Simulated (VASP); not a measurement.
A run of VASP 6.6.1 is set up as follows.

The input INCAR:

```
SYSTEM = Al2GaP3
ALGO = Normal
EDIFF = 1E-6
ENCUT = 500
GGA = PE
GGA_COMPAT = .False.
ISIF = 2
ISMEAR = 0
LASPH = .True.
LCHARG = .False.
LREAL = .False.
LWAVE = .False.
NBANDS = 26
NELM = 120
PREC = Accurate
SIGMA = 0.2
```

File KPOINTS:

```
k-points
0
Gamma
  4 4 3
  0 0 0
```

File POSCAR:

```
Al2GaP3
1.0
    4.7025005376      0.0000000000      0.0000000000
    0.0000000000      4.7025005376      0.0000000000
    0.0000000000      0.0000000000      7.0131994459
Al Ga P
2 1 3
Direct
    0.0000000000      0.5000000000      0.5000000000
    0.5000000000      0.0000000000      0.5000000000
    0.0000000000      0.0000000000      0.5000000000
    0.0000000000      0.0000000000      0.8572258878
    0.0000000000      0.0000000000      0.1427741122
    0.5000000000      0.5000000000      0.0000000000
```

Potentials or basis: VASP PAW PBE potentials, release 64 (Al, Ga_d, P).

Command:

```bash
$ cat potpaw_PBE.64/Al/POTCAR potpaw_PBE.64/Ga_d/POTCAR potpaw_PBE.64/P/POTCAR > POTCAR
$ mpirun -np 1 vasp_std > vasp.out
```

Problem. Predict the pressure.

Solution. 0.2 GPa.

Problem. What does it give for the band gap on the k mesh?

Solution. Zero (bands 17 and 18 overlap by 1.09 eV).

Problem. Predict the largest force.

Solution. 0.053 eV/Å.

Forces on the atoms (eV/Å):
```
Al   0.000  0.000  0.000
Al   0.000  0.000  0.000
Ga   0.000  0.000  0.000
P    0.000  0.000  0.053
P    0.000  0.000 -0.053
P    0.000  0.000  0.000
```

Time and hardware: the PBE single point behind this (6 atoms in its input) took 44 s of wall time on one MPI rank of Intel Xeon 8481C. The host was shared, so the time is rough.
